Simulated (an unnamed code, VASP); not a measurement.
**LiH: VASP beside the unnamed code**

```
CELL_PARAMETERS angstrom
3.08758 0.00000 0.00000
-1.54379 2.67392 0.00000
0.00000 0.00000 24.60000
ATOMIC_POSITIONS crystal
Li 0.33333 0.66667 0.33333
H 0.66667 0.33333 0.33333
```

Alike in both runs: task single point; functional PBE0; k mesh 6 × 6 × 1; no spin polarisation.

```csv
,VASP,unnamed code
version,VASP 6.6.1,unnamed code
potentials or method,"VASP PAW PBE potentials, release 64 (Li_sv, H)","plane waves, PAW"
plane-wave cutoff (eV),650,420
occupations,"gaussian, width 0.01 eV",fixed
valence electrons in the cell,4,4
```

```tsv
	VASP	unnamed code	unnamed code less VASP
gap on the k mesh at the Fermi level (eV)	5.20	5.21	+0.003
```

The unnamed code's warnings: stress exchange threshold loose, stress scf threshold loose.

How long it took:

|  | VASP | unnamed code |
| --- | --- | --- |
| wall time | not given | 6.5 s |
| run on | 1 core | 2 threads |
| processor | Intel Xeon 8259CL | AMD EPYC 7R13 (Zen 3) |
| GPUs | none | 1 NVIDIA H100 GPU |
| launch command | `mpirun -np 1 vasp_std > vasp.out` | not recorded |

Each run was timed once on a host shared with other jobs, which can slow it. A time includes anything else that the run computed. The unnamed code was a development build. These times show the scale of the cost.
